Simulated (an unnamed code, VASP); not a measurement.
## La2Re in VASP and in the unnamed code

```
CELL_PARAMETERS angstrom
0.00000 4.66051 0.00000
4.66051 0.00000 0.00000
2.33025 2.33025 -8.22333
ATOMIC_POSITIONS crystal
La 0.50000 0.00000 0.00000
La 0.00000 0.50000 0.00000
La 0.30234 0.30234 0.39533
La 0.69766 0.69766 0.60467
Re 0.13376 0.13376 0.73248
Re 0.86624 0.86624 0.26752
```

Alike in both runs: functional r2SCAN; k mesh 7 × 7 × 7; no spin polarisation.

The unnamed code relaxed the structure, and its values are those at the end. VASP's run is a single point on that final structure, the one shown.

|  | VASP | unnamed code |
| --- | --- | --- |
| version | VASP 6.6.1 | unnamed code |
| potentials or method | VASP PAW PBE potentials, release 64 (La, Re) | PAW plane waves |
| plane-wave cutoff (eV) | 520 | 500 |
| occupations | fermi-dirac, width 0.1 eV | fermi-dirac |
| valence electrons in the cell | 58 | 74 |

```csv
,VASP,unnamed code,unnamed code less VASP
pressure (GPa),-5.1,-5.1,+0.04
rms of the force components (eV/Å),0.015,0.000,-0.0152
```

VASP's potentials were made for PBE, not for r2SCAN. VASP's potentials hold 58 valence electrons a cell and the unnamed code's 74, so a difference there can come from the potentials and not from the codes. The unnamed code's warnings: stress scf threshold loose, structure snapped to symmetry.

Neither program's run includes spin-orbit coupling.

How long it took:

|  | VASP | unnamed code |
| --- | --- | --- |
| wall time | not given | 258 s |
| run on | 1 core | 2 threads |
| processor | Intel Xeon Platinum 8488C (Sapphire Rapids) | Intel Xeon Platinum 8259CL (Skylake/Cascade Lake) |
| launch command | `mpirun -np 1 vasp_std > vasp.out` | `dft run input.yaml --threads 2 --pin off --max-ram 2560MiB --backend cpu --events-out ev --progress --plain --runs-dir out` |

Each time is that of a single run on a shared host, so it is rough. The unnamed code's time covers its whole relaxation, of 8 steps. The unnamed code was a development build.
